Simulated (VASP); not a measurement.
## GeSe: single point with PBE

GeSe, a slab with vacuum:

```
CELL_PARAMETERS angstrom
4.67973 0.00000 0.00000
0.00000 3.76668 0.00000
0.00000 0.00000 28.58980
ATOMIC_POSITIONS crystal
Ge 0.11542 0.00000 0.37774
Ge 0.61542 0.50000 0.28684
Se 0.48458 0.50000 0.37273
Se 0.98458 0.00000 0.29185
```

This cell differs from its parent crystal: uniaxial x strain -1.0%.

```json
{"Program": "VASP 6.6.1", "Task": "single point", "Functional": "PBE", "Potentials or basis": "VASP PAW PBE potentials, release 64 (Ge_d, Se)", "Cutoff": "410 eV", "k mesh": "6 × 8 × 1", "Occupations": "fermi-dirac, width 0.02 eV", "Spin": "no spin polarisation", "Dipole correction": "yes", "Further INCAR settings": "ALGO = Normal; EDIFF = 1e-06; NBANDS = 28; NELMDL = -8"}
```

```yaml
Largest_force: 0.302 eV/Å
Band_gap_on_the_k_mesh: 1.52 eV, indirect (least direct gap 1.69 eV)
```

Forces on the atoms (eV/Å):
```
Ge  -0.210  0.000  0.188
Ge  -0.210  0.000 -0.188
Se   0.210  0.000  0.217
Se   0.210  0.000 -0.217
```

Levels at points of the mesh, in eV from the valence-band top:
```csv
k point,band 17,band 18,band 19,band 20,band 21,band 22,band 23,band 24
"(0.00, 0.00, 0.00)",-2.53,-1.42,-1.21,-0.06,1.63,2.80,3.28,4.11
"(0.50, 0.00, 0.00)",-1.68,-1.68,-0.32,-0.32,2.05,2.05,3.42,3.42
"(0.00, 0.50, 0.00)",-2.10,-2.10,-1.08,-1.08,1.68,1.68,2.53,2.53
"(0.50, 0.50, 0.00)",-3.44,-3.44,-1.12,-1.12,3.26,3.26,4.66,4.66
```

Run time: 7.9 min on 1 thread of Intel(R) Xeon(R) Platinum 8488C (Sapphire Rapids), with other jobs on the host, peak memory 0.52 GiB.

Caveat: the cell differs from its parent crystal (uniaxial x strain -1.0%).
